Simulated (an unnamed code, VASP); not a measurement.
**One calculation of Ni, two programs**

```xyz
1
Lattice="-1.3614 1.3614 1.3614 1.3614 -1.3614 1.3614 1.3614 1.3614 -1.3614" Properties=species:S:1:pos:R:3 pbc="T T T"
Ni    0.0000    0.0000    0.0000
```

Alike in both runs: functional LDA; k mesh 16 × 16 × 16; occupations fermi-dirac, width 0.05 eV; collinear spin.

The unnamed code relaxed the structure, and its values are those at the end. VASP's run is a single point on that final structure, the one shown.

|  | VASP | unnamed code |
| --- | --- | --- |
| version | VASP 6.6.1 | unnamed code |
| potentials or method | VASP PAW LDA potentials, release 64 (Ni), cutoff 520 eV | plane waves (420 eV) with PAW, scalar-relativistic |
| valence electrons in the cell | 10 | 18 |

The unnamed code gave:

```
pressure (GPa)                                                : 0.0
net moment per atom (μB)                                      : 0.44
size of the moment on the site where the two differ most (μB) : 0.46
```

Estimate VASP's values.

pressure (GPa): -0.5; net moment per atom (μB): 0.37; size of the moment on the site where the two differ most (μB): 0.37.

LDA's correlation is that of Perdew and Zunger in VASP and of Perdew and Wang (1992) in the unnamed code. Site moments also hang on the region over which each program counts them. VASP's potentials hold 10 valence electrons a cell and the unnamed code's 18, so a difference there can come from the potentials and not from the codes.

Run times:

- unnamed code: 6.5 s of wall time on 2 threads of an AMD EPYC 9R45 (Zen 5).

Each run was timed once on a host shared with other jobs, which can slow it. The unnamed code's time covers its whole relaxation, of 6 steps. The unnamed code was a development build.
